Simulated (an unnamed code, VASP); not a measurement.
**BSe: VASP beside the unnamed code**

```xyz
2
Lattice="0.0000 2.4743 2.4743 2.4743 0.0000 2.4743 2.4743 2.4743 0.0000" Properties=species:S:1:pos:R:3 pbc="T T T"
B     0.0000    0.0000    0.0000
Se    1.2372    1.2372    1.2372
```

Change from the starting cell: species swapped into the ZnS type (F-43m, No. 216).

Alike in both runs: task relaxation of cell and atoms; functional PBE; k mesh 20 × 20 × 20; occupations gaussian, width 0.1 eV; no spin polarisation.

```csv
,VASP,unnamed code
version,VASP 6.6.1,unnamed code
potentials or method,"VASP PAW PBE potentials, release 64 (B, Se)","scalar-relativistic, plane waves, PAW"
plane-wave cutoff (eV),500,420
valence electrons in the cell,9,19
```

```csv
,VASP,unnamed code,unnamed code less VASP
"gap on the k mesh at the Fermi level, each at its own relaxed structure (eV)",none,none,-
relaxed volume (Å³/atom),15.50,15.46,-0.039
relaxed length of the cell vector where the two differ most in proportion (Å),3.526,3.523,-0.0030
```

A gap of «none» marks a metal or a gap that the smearing closes. VASP's potentials hold 9 valence electrons a cell and the unnamed code's 19, so a difference there can come from the potentials and not from the codes.

How long it took:

|  | VASP | unnamed code |
| --- | --- | --- |
| wall time | not given | 33 s |
| run on | 1 core | 1 thread |
| processor | Intel Xeon 8259CL | Arm Neoverse V2 |
| launch command | `mpirun -np 1 vasp_std > vasp.out` | `dft run input.yaml --threads 1 --pin off --max-ram 2560MiB --backend cpu --events-out ev --progress --plain --runs-dir out` |

Each run was timed once on a host shared with other jobs, which can slow it. The unnamed code's time covers its whole relaxation, of 4 steps. The unnamed code was a development build. These times show the scale of the cost.
